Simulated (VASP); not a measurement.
# AlN (P6_3mc) in VASP: notebook

Runs on AlN. Level: HSE06. Tasks: single point.

Everything below comes from runs of VASP 6.6.1. Logs are shortened: lines on timing, memory, paths and dates and some standing lists are left out, and cuts for length are marked.

### 1 The cell of the first run

Symmetry: P6_3mc, No. 186, hexagonal system. The conventional cell has a = 3.105 Å, b = 3.105 Å, c = 4.943 Å, α = 90.00°, β = 90.00°, γ = 120.00°. Al (site symmetry 3m) has 4 N at 1.88 to 1.89 Å within 2.5 Å. N (site symmetry 3m) has 4 Al at 1.88 to 1.89 Å within 2.5 Å.

### 2 Single point, HSE06

Input file POSCAR:

```
AlN
1.0
    3.1050615949      0.0000000000      0.0000000000
   -1.5525307975      2.6890622215      0.0000000000
    0.0000000000      0.0000000000      4.9432917237
Al N
2 2
Direct
    0.3333333333      0.6666666667     -0.0005089826
    0.6666666667      0.3333333333      0.4994910174
    0.3333333333      0.6666666667      0.3825089826
    0.6666666667      0.3333333333      0.8825089826
```

Input file INCAR.step1:

```
PREC = Accurate ; ENCUT = 520
EDIFF = 1E-5 ; ISMEAR = 0
SIGMA = 0.01 ; LREAL = False
LASPH = True ; NELM = 60
ALGO = Normal ; ISIF = 2
LWAVE = True ; LCHARG = False
GGA = PE ; NBANDS = 16
```

Input file INCAR.step2:

```
PREC = Accurate ; ENCUT = 520
EDIFF = 1E-6 ; ISMEAR = 0
SIGMA = 0.01 ; LREAL = False
LASPH = True ; NELM = 60
ALGO = Normal ; ISIF = 2
LWAVE = False ; LCHARG = False
GGA = PE ; LHFCALC = True
HFSCREEN = 0.2079 ; PRECFOCK = Normal
ISTART = 1 ; NBANDS = 16
```

Input file KPOINTS:

```
Automatic mesh
0
Gamma
  6 6 4
```

Potentials or basis: VASP PAW PBE potentials, release 64 (Al, N).

Launch:

```sh
$ cat potpaw_PBE.64/Al/POTCAR potpaw_PBE.64/N/POTCAR > POTCAR
$ cp INCAR.step1 INCAR
$ mpirun -np 1 vasp_std > vasp.out
$ cp INCAR.step2 INCAR
$ mpirun -np 1 vasp_std > vasp.out
```

OUTCAR:

```text
PREC = Accurate
   ENCUT = 520
   EDIFF = 1E-6
   ISMEAR = 0
   LREAL = False
   LASPH = True
   NELM = 60
   ISIF = 2
   GGA = PE
   LHFCALC = True
   HFSCREEN = 0.2079
   PRECFOCK = Normal
   ISTART = 1

 ion  position               nearest neighbor table
   1  0.333  0.667  0.999-   4 1.88   4 1.88   4 1.88   3 1.89   2 3.05   2 3.05   2 3.05   2 3.05
                             2 3.05   2 3.05
   2  0.667  0.333  0.499-   3 1.88   3 1.88   3 1.88   4 1.89   1 3.05   1 3.05   1 3.05   1 3.05
                             1 3.05   1 3.05
   3  0.333  0.667  0.383-   2 1.88   2 1.88   2 1.88   1 1.89
   4  0.667  0.333  0.883-   1 1.88   1 1.88   1 1.88   2 1.89

  LATTYP: Found a hexagonal cell.
 ALAT       =     3.1050615949
 C/A-ratio  =     1.5920108419

  Lattice vectors:

 A1 = (   3.1050615949,   0.0000000000,   0.0000000000)
 A2 = (  -1.5525307975,   2.6890622215,   0.0000000000)
 A3 = (   0.0000000000,   0.0000000000,   4.9432917237)

Analysis of symmetry for initial positions (statically):
=====================================================================
 Subroutine PRICEL returns:
 Original cell was already a primitive cell.

 Routine SETGRP: Setting up the symmetry group for a
 hexagonal supercell.

 Subroutine GETGRP returns: Found 12 space group operations
 (whereof  6 operations were pure point group operations)
 out of a pool of 24 trial point group operations.

The static configuration has the point symmetry C_3v.
 The point group associated with its full space group is C_6v.

Analysis of symmetry for dynamics (positions and initial velocities):
=====================================================================
 Subroutine PRICEL returns:
 Original cell was already a primitive cell.

 Routine SETGRP: Setting up the symmetry group for a
 hexagonal supercell.

 Subroutine GETGRP returns: Found 12 space group operations
 (whereof  6 operations were pure point group operations)
 out of a pool of 24 trial point group operations.

The dynamic configuration has the point symmetry C_3v.
 The point group associated with its full space group is C_6v.

 Subroutine INISYM returns: Found 12 space group operations
 (whereof  6 operations are pure point group operations),
 and found     1 'primitive' translations

----------------------------------------------------------------------------------------

[... 101 lines left out ...]
   TEBEG  =    0.0;   TEEND  =   0.0 temperature during run
   PSTRESS=    0.0 pullay stress
   NELECT =      16.0000    total number of electrons
   NUPDOWN=      -1.0000    fix difference up-down
   EMIN   =  10.00;   EMAX   =-10.00  energy-range for DOS
   EFERMI =   0.00;   METHOD = LEGACY
   ISMEAR =     0;   SIGMA  =   0.01  broadening in eV -4-tet -1-fermi 0-gaus
   EFERMI_NEDOS =   21; number of points for ismear=-14 and -15
   IALGO  =     38    algorithm
   IMIX   =      1    mixing-type and parameters
     AMIX     =   0.40;   BMIX     =  1.00
     AMIX_MAG =   1.60;   BMIX_MAG =  1.00
  volume/ion in A,a.u.               =      10.32        69.63
  Fermi-wavevector in a.u.,A,eV,Ry     =   1.193674  2.255717 19.386364  1.424858
  Thomas-Fermi vector in A             =   2.329683
   LORBIT       =      0    0 simple, 1 ext, 2 COOP (PROOUT), +10 PAW based schemes
   GGA     = PE    functional components
   LHFCALC =     T    Hartree Fock is set to
   PRECFOCK=normal    Normal, Fast or Accurate (Low or Medium for compatibility)
   ENCUT4O =  -1.0   cutoff for four orbital integrals eV
   NKREDX  =     1    reduce k-point grid by
   NKREDY  =     1    reduce k-point grid by
   NKREDZ  =     1    reduce k-point grid by
   AEXX    =    0.2500 exact exchange contribution
   HFSCREEN=    0.2079 screening length (either q_TF or 0.3 A-1)
   HFSCREENC=   0.2079 screening length for correlation (either q_TF or 0.3 A-1)
   ENCUTFOCK=  -1.0 apply spherical cutoff to Coloumb kernel
   IVDW    =     0    specifies the selected vdW correction
   LEPSILON=     F    determine dielectric tensor
   LRPA    =     F    only Hartree local field effects (RPA)
 non-spin polarized calculation
 Gauss-broadening in eV      SIGMA  =   0.01
  energy-cutoff  :      520.00
  volume of cell :       41.28
 maximum number of plane-waves:      1132
 NGX is ok and might be reduce to    24

 number of electron      15.9999997 magnetization

 Free energy of the ion-electron system (eV)
  ---------------------------------------------------
  ext. energy  EPLUGINS =         0.00000000
  ---------------------------------------------------
  free energy    TOTEN  =       -34.89371375 eV

  energy without entropy =      -34.89371375  energy(sigma->0) =      -34.89371375

 E-fermi :   5.5102     XC(G=0):  -9.0358

 val. band max:        5.3987112830   @ k =   0.0000   0.0000   0.0000
 cond. band min:      11.0320082644   @ k =   0.0000   0.0000   0.0000
 fundamental gap:      5.6332969814
 Fermi energy:         5.5102441153

 k-point     1 :       0.0000    0.0000    0.0000
  band No.  band energies     occupation
      1     -11.4220      2.00000
      2      -9.0689      2.00000
      3      -1.1839      2.00000
      4       4.3587      2.00000
      5       4.3587      2.00000
      6       5.1039      2.00000
[... 376 lines left out ...]
      3       0.0501      2.00000
      4       0.0501      2.00000
      5       1.1373      2.00000
      6       1.1373      2.00000
[... 8 lines left out ...]
     15      20.9459      0.00000
     16      20.9459      0.00000

------------------------ aborting loop because EDIFF is reached ----------------------------------------

  FORCE on cell =-STRESS in cart. coord.  units (eV):
  Direction    XX          YY          ZZ          XY          YZ          ZX
  --------------------------------------------------------------------------------------
  -------------------------------------------------------------------------------------
  Total        0.0921431      0.0921431      0.4844257     -0.0000000      0.0000000      0.0000000
  in kB        3.5767312      3.5767312     18.8040082     -0.0000000      0.0000000      0.0000000
  external PRESSURE =       8.6524902 kB  Pullay stress =       0.0000000 kB

 VOLUME and BASIS-vectors are now :
 -----------------------------------------------------------------------------
  energy-cutoff  :      520.00
  volume of cell :       41.28
      direct lattice vectors                 reciprocal lattice vectors
     3.105061595  0.000000000  0.000000000     0.322054803  0.185938427  0.000000000
    -1.552530798  2.689062221  0.000000000     0.000000000  0.371876854  0.000000000
     0.000000000  0.000000000  4.943291724     0.000000000  0.000000000  0.202294353

 POSITION                                       TOTAL-FORCE (eV/Angst)
 -----------------------------------------------------------------------------------
     -0.00000      1.79271      4.94078         0.000000     -0.000000      0.001698
      1.55253      0.89635      2.46913         0.000000      0.000000      0.001698
     -0.00000      1.79271      1.89085         0.000000     -0.000000     -0.001698
      1.55253      0.89635      4.36250        -0.000000      0.000000     -0.001698
 -----------------------------------------------------------------------------------
    total drift:                                0.000000      0.000000     -0.000576

  FREE ENERGIE OF THE ION-ELECTRON SYSTEM (eV)
  ---------------------------------------------------
  free  energy   TOTEN  =       -34.8937137519 eV

  energy  without entropy=      -34.8937137519  energy(sigma->0) =      -34.89371375
```

OUTCAR.step1:

```text
PREC = Accurate
   ENCUT = 520
   EDIFF = 1E-5
   ISMEAR = 0
   LREAL = False
[... 627 lines left out ...]
     -0.00000      1.79271      4.94078        -0.000000     -0.000000     -0.005717
      1.55253      0.89635      2.46913        -0.000000     -0.000000     -0.005717
     -0.00000      1.79271      1.89085        -0.000000      0.000000      0.005717
      1.55253      0.89635      4.36250         0.000000     -0.000000      0.005717
 -----------------------------------------------------------------------------------
    total drift:                               -0.000000      0.000000     -0.000701

  FREE ENERGIE OF THE ION-ELECTRON SYSTEM (eV)
  ---------------------------------------------------
  free  energy   TOTEN  =       -29.7547544719 eV

  energy  without entropy=      -29.7547544719  energy(sigma->0) =      -29.75475447
```

Wall time 28 min (1 thread of Intel Xeon Platinum 8259CL at 2.50GHz (Skylake/Cascade Lake), shared host); peak memory 0.26 GiB.

What came out:

```yaml
Free_energy: -34.8937 eV
Pressure: 0.9 GPa
Band_gap_on_the_k_mesh: 5.63 eV
```

Levels at points of the mesh, in eV from the valence-band top:
```
           k point  band 5  band 6  band 7  band 8  band 9  band 10  band 11  band 12
(0.00, 0.00, 0.00)   -1.04   -0.29   -0.29    0.00    5.63     8.14    12.57    12.75
(0.50, 0.00, 0.00)   -3.71   -2.39   -1.94   -0.82    7.15     7.20     9.78    12.13
(0.00, 0.00, 0.50)   -0.68   -0.68   -0.68   -0.68    7.99     7.99    12.08    12.08
(0.50, 0.00, 0.50)   -1.69   -1.69   -1.51   -1.51    6.67     6.67    10.82    10.82
```

Caveat: the PAW data sets were made with another functional, which shifts forces and pressure a little.

### 3 Single point, HSE06

This run uses another cell than the first one, of 10.37 Å³/atom.

Input file POSCAR:

```
AlN
1.0
    3.1050615949      0.0000000000      0.0000000000
   -1.5525307975      2.6890622215      0.0000000000
    0.0000000000      0.0000000000      4.9681323856
Al N
2 2
Direct
    0.3333333333      0.6666666667     -0.0000365198
    0.6666666667      0.3333333333      0.4999634802
    0.3333333333      0.6666666667      0.3820365198
    0.6666666667      0.3333333333      0.8820365198
```

Input file INCAR.step1:

```
SYSTEM = AlN
PREC = Accurate
ENCUT = 520
EDIFF = 1E-5
ISMEAR = 0
SIGMA = 0.01
LREAL = .FALSE.
LASPH = .TRUE.
NELM = 100
ALGO = Normal
ISIF = 2
LWAVE = .TRUE.
NBANDS = 16
GGA = PE
```

Input file INCAR.step2:

```
SYSTEM = AlN
PREC = Accurate
ENCUT = 520
EDIFF = 1E-6
ISMEAR = 0
SIGMA = 0.01
LREAL = .FALSE.
LASPH = .TRUE.
NELM = 100
ALGO = Normal
ISIF = 2
LWAVE = .FALSE.
LCHARG = .TRUE.
GGA = PE
LHFCALC = .TRUE.
HFSCREEN = 0.2079
PRECFOCK = Normal
LELF = .TRUE.
LVHAR = .TRUE.
NBANDS = 16
ISTART = 1
```

Input file KPOINTS:

```
regular mesh
0
G
  6 6 4
  0 0 0
```

Potentials or basis: VASP PAW PBE potentials, release 64 (Al, N).

Launch:

```sh
$ cat potpaw_PBE.64/Al/POTCAR potpaw_PBE.64/N/POTCAR > POTCAR
$ cp INCAR.step1 INCAR
$ mpirun -np 1 vasp_std > vasp.out
$ cp INCAR.step2 INCAR
$ mpirun -np 1 vasp_std > vasp.out
```

Wall time 29 min (1 thread of Intel Xeon Platinum 8259CL at 2.50GHz (Skylake/Cascade Lake), shared host); peak memory 0.26 GiB.

Results (log left out):

- Free energy: -34.8950 eV
- Pressure: -0.1 GPa
- Largest force: 0.004 eV/Å
- Band gap on the k mesh: 5.61 eV

Forces on the atoms (eV/Å):
```
Al   0.000  0.000  0.004
Al   0.000  0.000  0.004
N    0.000  0.000 -0.004
N    0.000  0.000 -0.004
```

Stress tensor (GPa, compression positive):
```
-0.20  0.00  0.00
 0.00 -0.20  0.00
 0.00  0.00 -0.06
```

Levels at points of the mesh, in eV from the valence-band top:
```tsv
k point	band 4	band 5	band 6	band 7	band 8	band 9	band 10	band 11	band 12	band 13
(0.00, 0.00, 0.00)	-0.98	-0.98	-0.25	-0.25	0.00	5.61	8.17	12.52	12.79	12.79
(0.50, 0.00, 0.00)	-4.56	-3.66	-2.33	-1.91	-0.78	7.18	7.18	9.77	12.11	12.53
(0.00, 0.00, 0.50)	-3.61	-0.63	-0.63	-0.63	-0.63	7.99	7.99	12.05	12.05	13.12
(0.50, 0.00, 0.50)	-6.12	-1.64	-1.64	-1.50	-1.50	6.66	6.66	10.82	10.82	13.83
```

Caveat: the PAW data sets were made with another functional, which shifts forces and pressure a little.
